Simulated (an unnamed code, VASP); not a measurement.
One calculation of Nb, two programs

Contents of INCAR:

```
SYSTEM = Nb
  PREC = Accurate
  ENCUT = 600
  EDIFF = 1E-7
  ISMEAR = 0
  SIGMA = 0.1
  LREAL = .False.
  LASPH = .True.
  NELM = 100
  ALGO = Fast
  ISIF = 3
  LWAVE = .False.
  LCHARG = .False.
  IBRION = 2
  NSW = 100
  EDIFFG = -0.002
```

The input KPOINTS:

```
regular mesh
0
Gamma
  26 26 26
  0 0 0
```

Contents of POSCAR:

```
Nb
1.0
   -1.6265958826      1.6265958826      1.6265958826
    1.6265958826     -1.6265958826      1.6265958826
    1.6265958826      1.6265958826     -1.6265958826
Nb
1
Direct
    0.0000000000      0.0000000000      0.0000000000
```

Input for the unnamed code:

```yaml
crystal:
  lattice:
    - [-1.6265958826, 1.6265958826, 1.6265958826]
    - [1.6265958826, -1.6265958826, 1.6265958826]
    - [1.6265958826, 1.6265958826, -1.6265958826]
  atoms:
    - { symbol: Nb, position: [0.0, 0.0, 0.0] }
basis:
  ecutwfc: 420
kpoints:
  mp_grid: { grid: [26, 26, 26] }
hamiltonian:
  xc: lda
  pseudopotentials: { kind: paw, paw: { folder: soft_1 } }
scf:
  occupations: { method: gaussian, width: 0.1 }
output:
  forces: true
  stress: true
  eigenvalues: true
  write_density: true
  write_potential: true
  elf: true
  volumetric_format: npy
relax:
  adjacent_minimum: "off"
  f_tol: 0.002
  max_steps: 80
  cell: { stress_tol: 0.02 }
```

Alike in both runs: task relaxation of cell and atoms; functional LDA; k mesh 26 × 26 × 26; occupations gaussian, width 0.1 eV; no spin polarisation.

|  | VASP | unnamed code |
| --- | --- | --- |
| version | VASP 6.6.1 | unnamed code |
| potentials or method | VASP PAW LDA potentials, release 64 (Nb_sv), cutoff 600 eV | scalar-relativistic, plane waves, PAW |
| valence electrons in the cell | 13 | 13 |

|  | VASP | unnamed code | unnamed code less VASP |
| --- | --- | --- | --- |
| gap on the k mesh at the Fermi level, each at its own relaxed structure (eV) | none | none | - |
| relaxed volume (Å³/atom) | 17.13 | 17.13 | +0.008 |
| relaxed cell length with the largest relative difference (Å) | 2.812 | 2.813 | +0.0004 |

LDA's correlation is that of Perdew and Zunger in VASP and of Perdew and Wang (1992) in the unnamed code. A gap of «none» marks a metal or a gap that the smearing closes.

Time and hardware:

- unnamed code: 6.7 s of wall time on 4 threads of an Intel Xeon Platinum 8259CL (Skylake/Cascade Lake), started by `dft run input.yaml --threads 4 --pin off --max-ram 10240MiB --backend cpu --events-out ev --progress --plain --runs-dir out`.

Each run was timed once on a shared host, so it is rough. The unnamed code's time covers its whole relaxation, of 4 steps. The unnamed code was a development build.
